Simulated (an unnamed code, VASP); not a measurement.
**ZnSe in VASP and in the unnamed code**

The input INCAR:

```
  ALGO = Normal
  DIPOL = 0.5 0.5 0.382
  EDIFF = 1E-6
  ENCUT = 400
  GGA = PE
  GGA_COMPAT = F
  IDIPOL = 3
  ISIF = 2
  ISMEAR = 0
  IVDW = 12
  LASPH = T
  LCHARG = F
  LDIPOL = T
  LREAL = F
  LWAVE = F
  NBANDS = 26
  NELM = 120
  NELMDL = -8
  PREC = Accurate
  SIGMA = 0.05
```

Contents of KPOINTS:

```
k-points
0
Gamma
  9 9 1
```

Contents of POSCAR:

```
ZnSe
1.0
    4.0653987105      0.0000000000      0.0000000000
   -2.0326993553      3.5207385598      0.0000000000
    0.0000000000      0.0000000000     18.0124956059
Zn Se
2 2
Direct
    0.3333333333      0.6666666667      0.2640526836
    0.2222222222      1.1111111111      0.5142261133
    0.6666666667      0.3333333333      0.2498265703
    0.5555555556      0.7777777778      0.5000000000
```

Input for the unnamed code:

```yaml
crystal:
  lattice:
    - [4.0653987105, 0.0, 0.0]
    - [-2.0326993553, 3.5207385598, 0.0]
    - [0.0, 0.0, 18.0124956059]
  atoms:
    - { symbol: Zn, position: [0.3333333333, 0.6666666667, 0.2640526836] }
    - { symbol: Se, position: [0.6666666667, 0.3333333333, 0.2498265703] }
    - { symbol: Zn, position: [0.2222222222, 1.1111111111, 0.5142261133] }
    - { symbol: Se, position: [0.5555555556, 0.7777777778, 0.5] }
basis:
  ecutwfc: 420
kpoints:
  mp_grid: { grid: [9, 9, 1] }
hamiltonian:
  xc: pbe
  pseudopotentials: { kind: paw, paw: { folder: soft_1 } }
  dispersion: d3bj
scf:
  occupations: { method: gaussian, width: 0.05 }
output:
  forces: true
  eigenvalues: true
  write_density: true
  write_potential: true
  elf: true
  volumetric_format: npy
efield:
  axis: 3
  dipole_correction: true
  ramp_width: 0.04
```

Alike in both runs: task single point; functional PBE; dispersion D3(BJ); k mesh 9 × 9 × 1; occupations gaussian, width 0.05 eV; no spin polarisation.

```csv
,VASP,unnamed code
version,VASP 6.6.1,unnamed code
potentials or method,"VASP PAW PBE potentials, release 64 (Zn, Se), cutoff 400 eV","scalar-relativistic, plane waves, PAW"
valence electrons in the cell,36,56
```

```tsv
	VASP	unnamed code	unnamed code less VASP
gap on the k mesh at the Fermi level (eV)	1.27	1.27	-0.001
least direct gap on the mesh (eV)	1.27	1.27	-0.001
rms of the force components (eV/Å)	0.038	0.037	-0.0011
```

VASP's potentials hold 36 valence electrons a cell and the unnamed code's 56, so a difference there can come from the potentials and not from the codes. The unnamed code's warnings: xc potential rough in thin density.

Time and hardware:

|  | VASP | unnamed code |
| --- | --- | --- |
| wall time | not given | 24 s |
| run on | 1 core | 1 thread |
| processor | Intel Xeon 8259CL | Arm Neoverse V2 |
| launch command | `mpirun -np 1 vasp_std > vasp.out` | `dft run input.yaml --threads 1 --pin off --max-ram 3072MiB --backend cpu --events-out ev --progress --plain --runs-dir out` |

Each run was timed once on a host shared with other jobs, which can slow it. A run may also have computed things that aren't shown. The unnamed code was a development build. These times show the scale of the cost.
